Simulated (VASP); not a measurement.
# VBi2 (P1) in VASP: single point with PBE

Aim: the single point of VBi2 with PBE.

All numbers are computed with VASP 6.6.1; they aren't measurements. Logs are shortened: lines on timing, memory, paths and dates and some standing lists are left out, and cuts for length are marked.

## (1) The cell of the first run

The typed cell holds 6 atoms: a = 10.179 Å, b = 5.227 Å, c = 5.318 Å, α = 62.36°, β = 63.45°, γ = 58.38°.

## (2) Single point, PBE, collinear spin, ferromagnetic start

The input, INCAR:

```
SYSTEM = VBi2
ALGO = Normal
EDIFF = 1E-6
ENCUT = 500
GGA = PE
GGA_COMPAT = .FALSE.
ISIF = 2
ISMEAR = -1
ISPIN = 2
LASPH = .TRUE.
LCHARG = .FALSE.
LMAXMIX = 4
LORBIT = 11
LREAL = .FALSE.
LWAVE = .FALSE.
MAGMOM = 3 3 0 0 0 0
NBANDS = 56
NELM = 200
PREC = Accurate
SIGMA = 0.15
```

The input, KPOINTS:

```
Automatic mesh
0
Gamma
  1 2 2
  0.5 0.5 0.5
```

The input, POSCAR:

```
VBi2
1.0
   -6.9450160000      0.0252200000      7.4415520000
    0.0307610000      3.6259730000      3.7641460000
   -3.7017710000      3.8118650000     -0.2166530000
V Bi
2 4
Direct
    0.2084435000      0.4962140000      0.5941300000
    0.7084435000      0.4962140000      0.5941300000
    0.4256850000      0.8091690000      1.0486060000
    0.5510705000      1.0385090000      1.2647620000
    0.9256850000      0.8091690000      1.0486060000
    1.0510705000      1.0385090000      1.2647620000
```

Potentials or basis: VASP PAW PBE potentials, release 64 (V_sv, Bi_d).

The run is started by

```console
$ cat potpaw_PBE.64/V_sv/POTCAR potpaw_PBE.64/Bi_d/POTCAR > POTCAR
$ mpirun -np 1 vasp_std > vasp.out
```

OUTCAR:

```text
SYSTEM = VBi2
   EDIFF = 1E-6
   ENCUT = 500
   GGA = PE
   ISIF = 2
   ISMEAR = -1
   ISPIN = 2
   LASPH = .TRUE.
   LORBIT = 11
   LREAL = .FALSE.
   NELM = 200
   PREC = Accurate

 ion  position               nearest neighbor table
   1  0.208  0.496  0.594-   6 2.61   5 3.05   3 3.10   4 3.26
   2  0.708  0.496  0.594-   4 2.61   3 3.05   5 3.10   6 3.26
   3  0.426  0.809  0.049-   4 2.93   2 3.05   1 3.10   6 3.14   4 3.29   4 3.56
   4  0.551  0.039  0.265-   2 2.61   3 2.93   5 3.14   1 3.26   3 3.29   3 3.56
   5  0.926  0.809  0.049-   6 2.93   1 3.05   2 3.10   4 3.14   6 3.29   6 3.56
   6  0.051  0.039  0.265-   1 2.61   5 2.93   3 3.14   2 3.26   5 3.29   5 3.56

  LATTYP: Found a triclinic cell.
 ALAT       =    13.4957021227
 B/A-ratio  =     0.8331332708
 C/A-ratio  =     1.0189961590
 COS(alpha) =     0.0065886480
 COS(beta)  =     0.6606414860
 COS(gamma) =     0.7485498822

  Lattice vectors:

 A1 = (  -7.0372990000, -10.8526990000,  -3.8508860000)
 A2 = ( -10.7083090000,  -3.4148610000,  -0.3033930000)
 A3 = (   3.6402490000, -11.0638110000,  -7.3116390000)

Analysis of symmetry for initial positions (statically):
=====================================================================
 Subroutine PRICEL returns following result:

  LATTYP: Found a triclinic cell.
 ALAT       =     9.4270634568
 B/A-ratio  =     1.0299665227
 C/A-ratio  =     1.4242724725
 COS(alpha) =     0.0020199658
 COS(beta)  =     0.5069350336
 COS(gamma) =     0.8589418933
[... 12 lines left out ...]
 Subroutine GETGRP returns: Found  1 space group operations
 (whereof  1 operations were pure point group operations)
 out of a pool of  2 trial point group operations.

The static configuration has the point symmetry C_1 .

Analysis of symmetry for dynamics (positions and initial velocities):
=====================================================================
 Subroutine PRICEL returns following result:

  LATTYP: Found a triclinic cell.
 ALAT       =     9.4270634568
 B/A-ratio  =     1.0299665227
 C/A-ratio  =     1.4242724725
 COS(alpha) =     0.0020199658
 COS(beta)  =     0.5069350336
 COS(gamma) =     0.8589418933
[... 12 lines left out ...]
 Subroutine GETGRP returns: Found  1 space group operations
 (whereof  1 operations were pure point group operations)
 out of a pool of  2 trial point group operations.

The dynamic configuration has the point symmetry C_1 .

Analysis of structural, dynamic, and magnetic symmetry:
=====================================================================
 Subroutine PRICEL returns following result:

  LATTYP: Found a triclinic cell.
 ALAT       =     9.4270634568
 B/A-ratio  =     1.0299665227
 C/A-ratio  =     1.4242724725
 COS(alpha) =     0.0020199658
 COS(beta)  =     0.5069350336
 COS(gamma) =     0.8589418933
[... 12 lines left out ...]
 Subroutine GETGRP returns: Found  1 space group operations
 (whereof  1 operations were pure point group operations)
 out of a pool of  2 trial point group operations.

The overall configuration has the point symmetry C_1 .

 Subroutine INISYM returns: Found  1 space group operations
 (whereof  1 operations are pure point group operations),
 and found     2 'primitive' translations

----------------------------------------------------------------------------------------

                                     Primitive cell

  volume of cell :     102.7558

  direct lattice vectors                    reciprocal lattice vectors
     7.434303000 -3.997757000  4.197452000     0.575881971  1.098986945  0.264970674
     3.961795000 -3.985147000  7.918228000    -0.437828146 -0.957624672 -0.136607550
    10.646787000 -3.837085000 -7.224899000    -0.145273471 -0.411043191 -0.134187072

  length of vectors
     9.427063457  9.709559768 13.426706978     1.268708717  1.061790997  0.456143680

  position of ions in fractional coordinates (direct lattice)
     0.252443000  0.243771000  0.413442000
     0.291687000  0.517482000  0.333056000
     0.619928000  0.418581000  0.658220000

  ion indices of the primitive-cell ions
   primitive index   ion index
                 1           1
                 2           3
                 3           6

[... 24 lines left out ...]
 Found      2 irreducible k-points:

 Following reciprocal coordinates:
            Coordinates               Weight
  0.500000  0.250000  0.250000      2.000000
  0.500000 -0.250000  0.250000      2.000000
   k-points           NKPTS =      2   k-points in BZ     NKDIM =      2   number of bands    NBANDS=     56
   number of dos      NEDOS =    301   number of ions     NIONS =      6
   total plane-waves  NPLWV = 128000
   dimension x,y,z NGX =    80 NGY =   40 NGZ =   40
   dimension x,y,z NGXF=   160 NGYF=   80 NGZF=   80
   ions per type =               2   4
   NGX,Y,Z   is equivalent  to a cutoff of  13.07, 12.72, 12.50 a.u.
   NGXF,Y,Z  is equivalent  to a cutoff of  26.13, 25.45, 25.01 a.u.
 SYSTEM =  VBi2
   PREC   = accura    normal or accurate (medium, high low for compatibility)
   ISTART =      0    job   : 0-new  1-cont  2-samecut
   ICHARG =      2    charge: 1-file 2-atom 10-const
   ISPIN  =      2    spin polarized calculation?
   LNONCOLLINEAR =      F non collinear calculations
   LSORBIT =      F    spin-orbit coupling
   LASPH  =      T    aspherical Exc in radial PAW
   ENCUT  =  500.0 eV  36.75 Ry    6.06 a.u.  18.56  9.53  9.70*2*pi/ulx,y,z
   NELM   =    200;   NELMIN=  2; NELMDL= -5     # of ELM steps
   EDIFF  = 0.1E-05   stopping-criterion for ELM
   LREAL  =      F    real-space projection
   EDIFFG = 0.1E-04   stopping-criterion for IOM
   NSW    =      0    number of steps for IOM
   IBRION =     -1    ionic relax: 0-MD 1-quasi-New 2-CG
   NFREE  =      0    steps in history (QN), initial steepest desc. (CG)
   ISIF   =      2    stress and relaxation
   ISYM   =      2    0-nonsym 1-usesym 2-fastsym
   POTIM  = 0.5000    time-step for ionic-motion
   TEBEG  =    0.0;   TEEND  =   0.0 temperature during run
   PSTRESS=    0.0 pullay stress
   NELECT =      86.0000    total number of electrons
   NUPDOWN=      -1.0000    fix difference up-down
   EMIN   =  10.00;   EMAX   =-10.00  energy-range for DOS
   EFERMI =   0.00;   METHOD = LEGACY
   ISMEAR =    -1;   SIGMA  =   0.15  broadening in eV -4-tet -1-fermi 0-gaus
   EFERMI_NEDOS =   21; number of points for ismear=-14 and -15
   IALGO  =     38    algorithm
   IMIX   =      4    mixing-type and parameters
     AMIX     =   0.40;   BMIX     =  1.00
     AMIX_MAG =   1.60;   BMIX_MAG =  1.00
  volume/ion in A,a.u.               =      34.25       231.14
  Fermi-wavevector in a.u.,A,eV,Ry     =   1.224510  2.313988 20.400903  1.499424
  Thomas-Fermi vector in A             =   2.359582
   LORBIT       =     11    0 simple, 1 ext, 2 COOP (PROOUT), +10 PAW based schemes
   GGA     = PE    functional components
   LHFCALC =     F    Hartree Fock is set to
   AEXX    =    0.0000 exact exchange contribution
   IVDW    =     0    specifies the selected vdW correction
   LEPSILON=     F    determine dielectric tensor
   LRPA    =     F    only Hartree local field effects (RPA)
 spin polarized calculation
  energy-cutoff  :      500.00
  volume of cell :      205.51
 maximum number of plane-waves:      5230
 NGX is ok and might be reduce to    80
   NGX = 37   NGY = 19   NGZ = 19

 number of electron      86.0000007 magnetization       6.9799970

 Free energy of the ion-electron system (eV)
  ---------------------------------------------------
  ext. energy  EPLUGINS =         0.00000000
  ---------------------------------------------------
  free energy    TOTEN  =       -27.76778388 eV

  energy without entropy =      -27.15604439  energy(sigma->0) =      -27.46191413

 E-fermi :   5.3584     XC(G=0):  -9.0279

 val. band max:        5.2600986343   @ k =   0.5000   0.2500   0.2500
 cond. band min:       5.3677649412   @ k =   0.5000   0.2500   0.2500
 fundamental gap:      0.1076663068
 Fermi energy:         5.3583949149

 spin component 1

 k-point     1 :       0.5000    0.2500    0.2500
  band No.  band energies     occupation
      1     -59.4212      1.00000
      2     -59.4212      1.00000
      3     -33.3522      1.00000
      4     -33.3521      1.00000
      5     -33.3380      1.00000
      6     -33.3379      1.00000
[... 105 lines left out ...]
     54       8.2393      0.00000
     55       9.2946      0.00000
 Fermi energy:         5.3583949149

 spin component 2

 k-point     1 :       0.5000    0.2500    0.2500
  band No.  band energies     occupation
      1     -56.7720      1.00000
      2     -56.7719      1.00000
      3     -30.8644      1.00000
      4     -30.8642      1.00000
      5     -30.7710      1.00000
      6     -30.7708      1.00000
[... 105 lines left out ...]
     54       9.1262      0.00000
     55      10.0515      0.00000
 [bands above 55 left out]

------------------------ aborting loop because EDIFF is reached ----------------------------------------

  FORCE on cell =-STRESS in cart. coord.  units (eV):
  Direction    XX          YY          ZZ          XY          YZ          ZX
  --------------------------------------------------------------------------------------
  -------------------------------------------------------------------------------------
  Total        6.9958611      2.2870372      0.3698703     -0.1766200      5.3680080     -2.0259289
  in kB       54.5400487     17.8298451      2.8835256     -1.3769377     41.8492331    -15.7942335
  external PRESSURE =      25.0844732 kB  Pullay stress =       0.0000000 kB

 VOLUME and BASIS-vectors are now :
 -----------------------------------------------------------------------------
  energy-cutoff  :      500.00
  volume of cell :      205.51
      direct lattice vectors                 reciprocal lattice vectors
    -6.945016000  0.025220000  7.441552000    -0.073640602 -0.067769145  0.065883297
     0.030761000  3.625973000  3.764146000     0.138053825  0.141362273  0.128363124
    -3.701771000  3.811865000 -0.216653000    -0.130834178  0.128318645 -0.122539177

 POSITION                                       TOTAL-FORCE (eV/Angst)
 -----------------------------------------------------------------------------------
     -3.63171      4.06926      3.29025        -1.353497     -0.371553     -0.498697
     -7.10422      4.08187      7.01102        -1.353497     -0.371553     -0.498697
     -3.11143      3.13004      6.20306         0.696771     -0.952666     -0.884171
     -4.80610      1.16277      4.18841         0.656726      1.324218      1.382867
     -6.58393      3.14265      9.92383         0.696771     -0.952666     -0.884171
     -1.33359      1.15016      0.46764         0.656726      1.324218      1.382867
 -----------------------------------------------------------------------------------
    total drift:                               -0.001216     -0.001770     -0.000373

  FREE ENERGIE OF THE ION-ELECTRON SYSTEM (eV)
  ---------------------------------------------------
  free  energy   TOTEN  =       -27.7677838778 eV

  energy  without entropy=      -27.1560443894  energy(sigma->0) =      -27.46191413

 total charge

# of ion       s       p       d       tot
------------------------------------------
    1        2.201   6.050   3.132  11.382
    2        2.201   6.050   3.132  11.382
    3        1.527   1.391   9.916  12.835
    4        1.511   1.474   9.923  12.908
    5        1.527   1.391   9.916  12.835
    6        1.511   1.474   9.923  12.908
--------------------------------------------------
tot         10.479  17.831  45.941  74.251

 magnetization (x)

# of ion       s       p       d       tot
------------------------------------------
    1        0.057   0.024   2.667   2.748
    2        0.057   0.024   2.667   2.748
    3        0.003  -0.006   0.010   0.008
    4       -0.001  -0.008   0.017   0.009
    5        0.003  -0.006   0.010   0.008
    6       -0.001  -0.008   0.017   0.009
--------------------------------------------------
tot          0.119   0.021   5.389   5.529
```

Run time: 3.6 min. Hardware: 1 thread of Intel Xeon 8481C, shared host; peak memory 0.42 GiB.

What came out:

```yaml
Free_energy: -27.7678 eV
Pressure: 2.5 GPa
Largest_force: 2.024 eV/Å
Net_moment: 6.98 μB per cell
Site_moments: V +2.75; Bi +0.01 μB
Valence_electrons_inside_the_program's_atomic_spheres: V 11.38; Bi 12.84, 12.91 (each value once)
```

Forces in eV/Å, atoms in the order of the input:
```
V   -1.353 -0.372 -0.499
V   -1.353 -0.372 -0.499
Bi   0.697 -0.953 -0.884
Bi   0.657  1.324  1.383
Bi   0.697 -0.953 -0.884
Bi   0.657  1.324  1.383
```

Stress tensor (GPa, compression positive):
```
 5.45 -0.14 -1.58
-0.14  1.78  4.18
-1.58  4.18  0.29
```

Caveat: the k points lie up to 0.75 Å⁻¹ apart; spin-orbit coupling is left out, which moves the levels of the heavy elements; forces of over 1 eV/Å act on the atoms, so gaps and moduli don't describe the material at rest.
